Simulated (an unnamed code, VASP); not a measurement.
## Two plane-wave programs on PtS2

```xyz
3
Lattice="3.6990 0.0000 0.0000 -1.8495 3.2034 0.0000 0.0000 0.0000 5.3338" Properties=species:S:1:pos:R:3 pbc="T T T"
Pt    0.0000    0.0000    0.0000
S     0.0000    2.1356    1.1595
S     1.8495    1.0678    4.1742
```

Change from the starting cell: hydrostatic strain +4.1%.

Alike in both runs: task single point; functional HSE06; k mesh 6 × 6 × 4; no spin polarisation.

|  | VASP | unnamed code |
| --- | --- | --- |
| version | VASP 6.6.1 | unnamed code |
| potentials or method | VASP PAW PBE potentials, release 64 (Pt, S) | plane waves, PAW |
| plane-wave cutoff (eV) | 520 | 420 |
| occupations | gaussian, width 0.01 eV | fixed |
| valence electrons in the cell | 22 | 30 |

VASP gave:

* gap on the k mesh at the Fermi level (eV): 1.53
* pressure (GPa): -8.2
* traceless stress, the component that is largest in VASP (GPa): 6.44
* rms of the force components (eV/Å): 0.182

Q: What did the unnamed code give for the same quantities?

A: gap on the k mesh at the Fermi level (eV): 1.54; pressure (GPa): -7.9; traceless stress, the component that is largest in VASP (GPa): 6.34; rms of the force components (eV/Å): 0.170.

Atom by atom the forces differ by 0.012 eV/Å (rms over components). VASP's potentials hold 22 valence electrons a cell and the unnamed code's 30, so a difference there can come from the potentials and not from the codes. The unnamed code's warnings: stress exchange threshold loose, stress scf threshold loose.

Neither program's run includes spin-orbit coupling.
